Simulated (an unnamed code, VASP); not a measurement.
## Two plane-wave programs on SiO2

INCAR

```
SYSTEM = SiO2
PREC     = Accurate       ! precision mode
ENCUT    = 1340           ! plane-wave cutoff, eV
EDIFF    = 1E-6           ! SCF threshold, eV
ISMEAR   = 0              ! smearing method
SIGMA    = 0.05           ! smearing width, eV
LREAL    = .FALSE.        ! projectors in reciprocal space
LASPH    = .TRUE.         ! aspherical terms in the spheres
NELM     = 120            ! most SCF steps
ALGO     = Normal         ! electronic algorithm
ISIF     = 2              ! what is computed and relaxed
LWAVE    = .FALSE.        ! write WAVECAR
LCHARG   = .FALSE.        ! write CHGCAR
NBANDS   = 25             ! bands
GGA_COMPAT= .FALSE.
```

File KPOINTS:

```
regular mesh
0
G
  6 6 8
  0 0 0
```

File POSCAR:

```
SiO2
1.0
    4.1801000000      0.0000000000      0.0000000000
    0.0000000000      4.1801000000      0.0000000000
    0.0000000000      0.0000000000      2.5336000000
Si O
2 4
Direct
    0.5000000000      0.5000000000      0.5000000000
    0.0000000000      0.0000000000      0.0000000000
    0.6944252994      0.6944252994      0.0000000000
    0.1944252994      0.8055747006      0.5000000000
    0.3055747006      0.3055747006      0.0000000000
    0.8055747006      0.1944252994      0.5000000000
```

Input for the unnamed code:

```yaml
crystal:
  lattice:
    - [4.1801, 0.0, 0.0]
    - [0.0, 4.1801, 0.0]
    - [0.0, 0.0, 2.5336]
  atoms:
    - { symbol: Si, position: [0.5, 0.5, 0.5] }
    - { symbol: Si, position: [0.0, 0.0, 0.0] }
    - { symbol: O, position: [0.6944252994, 0.6944252994, 0.0] }
    - { symbol: O, position: [0.1944252994, 0.8055747006, 0.5] }
    - { symbol: O, position: [0.3055747006, 0.3055747006, 0.0] }
    - { symbol: O, position: [0.8055747006, 0.1944252994, 0.5] }
basis:
  ecutwfc: 520.0
kpoints:
  mp_grid: { grid: [6, 6, 8] }
hamiltonian:
  xc: lda
  pseudopotentials: { kind: paw, paw: { folder: soft_1 } }
scf:
  occupations: { method: gaussian, width: 0.05 }
output:
  forces: true
  stress: true
  eigenvalues: true
```

Alike in both runs: task single point; functional LDA; k mesh 6 × 6 × 8; occupations gaussian, width 0.05 eV; no spin polarisation.

```csv
,VASP,unnamed code
version,VASP 6.6.1,unnamed code
potentials or method,"VASP PAW LDA potentials, release 64 (Si, O_h)","scalar-relativistic, plane waves, PAW"
plane-wave cutoff (eV),1340,520
valence electrons in the cell,32,32
```

VASP gave:

* gap on the k mesh at the Fermi level (eV): 6.68
* least direct gap on the mesh (eV): 6.68
* pressure (GPa): 17.7
* traceless stress, the component that is largest in VASP (GPa): 22.85
* rms of the force components (eV/Å): 0.024

**Question.** What did the unnamed code give for the same quantities?

**Answer.** gap on the k mesh at the Fermi level (eV): 6.66; least direct gap on the mesh (eV): 6.66; pressure (GPa): 17.0; traceless stress, the component that is largest in VASP (GPa): 22.47; rms of the force components (eV/Å): 0.009.

The unnamed code warns that its potentials were made for another functional, while VASP's fit it. LDA's correlation is that of Perdew and Zunger in VASP and of Perdew and Wang (1992) in the unnamed code. Atom by atom the forces differ by 0.015 eV/Å (rms over components).

Run times:

|  | unnamed code | VASP |
| --- | --- | --- |
| wall time | 3.8 s | not given |
| run on | 2 threads | 1 core |
| processor | Arm Neoverse N1 | Intel Xeon Platinum 8259CL (Skylake/Cascade Lake) |
| launch command | `dft run input.yaml --threads 2 --pin off --max-ram 4096MiB --backend cpu --events-out ev --progress --plain --runs-dir out` | `mpirun -np 1 vasp_std > vasp.out` |

Each time is that of a single run on a shared host, so it is rough. A run may also have computed things that aren't shown. The unnamed code was a development build. These times show the scale of the cost.
